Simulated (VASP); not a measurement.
The system is HfB2.

```
Hf B
1.0
     3.14000    0.00000    0.00000
    -1.57000    2.71932    0.00000
     0.00000    0.00000    3.48000
Hf B
1 2
Direct
  0.00000 0.00000 0.00000
  0.33333 0.66667 0.50000
  0.66667 0.33333 0.50000
```

```yaml
Program: VASP 6.6.1
Task: relaxation of cell and atoms
Functional: PBEsol
Potentials_or_basis: VASP PAW PBE potentials, release 64 (Hf_pv, B)
Cutoff: 500 eV
k_mesh: 14 × 14 × 10
Occupations: fermi-dirac, width 0.05 eV
Spin: no spin polarisation
```

At the start: pressure -4.5 GPa; volume 9.90 Å³/atom.

Task: Where does the relaxation end?

Result: Over 4 steps the energy falls by 2.6 meV/atom and the volume is 9.73 Å³/atom (-1.8 %); space group P6/mmm (No. 191, to 0.1 Å) before and after.

Step by step:
```
step  energy change (eV)  largest force (eV/Å)  pressure (GPa)  volume (Å³)
   1              0.0000                0.0000           -4.47        29.71
   2              0.0046                0.0000            6.27        28.54
   3             -0.0077                0.0000            0.08        29.19
   4             -0.0079                0.0000           -0.01        29.19
```

Final structure:
```
CELL_PARAMETERS angstrom
3.12705 0.00000 0.00000
-1.56353 2.70811 0.00000
0.00000 0.00000 3.44718
ATOMIC_POSITIONS crystal
Hf 0.00000 0.00000 0.00000
B 0.33333 0.66667 0.50000
B 0.66667 0.33333 0.50000
```

Caveat: the PAW data sets were made with another functional, which shifts forces and pressure a little.

Run time: the PBEsol cell relaxation behind this (3 atoms in its input) took 1.9 min on one MPI rank of Intel Xeon (Emerald Rapids). The command was `mpirun -np 1 vasp_std > vasp.out`. The host was shared with other jobs.
